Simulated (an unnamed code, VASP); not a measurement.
NiO: VASP beside the unnamed code

```xyz
4
Lattice="0.0000 2.0913 2.0913 2.0913 0.0000 2.0913 4.1826 4.1826 0.0000" Properties=species:S:1:pos:R:3 pbc="T T T"
Ni    0.0000    0.0000    0.0000
Ni    2.0913    2.0913    0.0000
O     2.0913    2.0913    2.0913
O     4.1826    4.1826    2.0913
```

Alike in both runs: task single point; functional PBEsol; k mesh 9 × 9 × 9; occupations gaussian, width 0.05 eV; collinear spin; Hubbard terms Ni d U = 5.5 eV.

|  | VASP | unnamed code |
| --- | --- | --- |
| version | VASP 6.6.1 | unnamed code |
| potentials or method | VASP PAW PBE potentials, release 64 (Ni, O) | scalar-relativistic, plane waves, PAW |
| plane-wave cutoff (eV) | 520 | 420 |
| valence electrons in the cell | 32 | 48 |

The unnamed code gave:

| Item | Value |
| --- | --- |
| gap on the k mesh at the Fermi level (eV) | 3.00 |
| least direct gap on the mesh (eV) | 3.48 |
| pressure (GPa) | -1.2 |
| net moment per atom (μB) | 0.00 |
| size of the moment on the site where the two differ most (μB) | 1.63 |

Task: What did VASP give for the same quantities?

Result: gap on the k mesh at the Fermi level (eV): 3.16; least direct gap on the mesh (eV): 3.58; pressure (GPa): -9.8; net moment per atom (μB): 0.00; size of the moment on the site where the two differ most (μB): 1.70.

VASP's potentials were made for PBE, not for PBEsol. Site moments also hang on the region over which each program counts them. The programs project onto different local orbitals, so the same U acts differently, and such runs can settle in different states. VASP's potentials hold 32 valence electrons a cell and the unnamed code's 48, so a difference there can come from the potentials and not from the codes. The unnamed code's warnings: specified occupation not kept, symmetry narrowed by occupation matrices.

Time and hardware:

- unnamed code: 220 s of wall time on 2 threads of an Arm Neoverse V2, started by `dft run input.yaml --threads 2 --pin off --max-ram 3072MiB --backend cpu --events-out ev --progress --plain --runs-dir out`.

Each run was timed once on a shared host, so it is rough. A run may also have computed things that aren't shown. The unnamed code was a development build. These times show the scale of the cost.
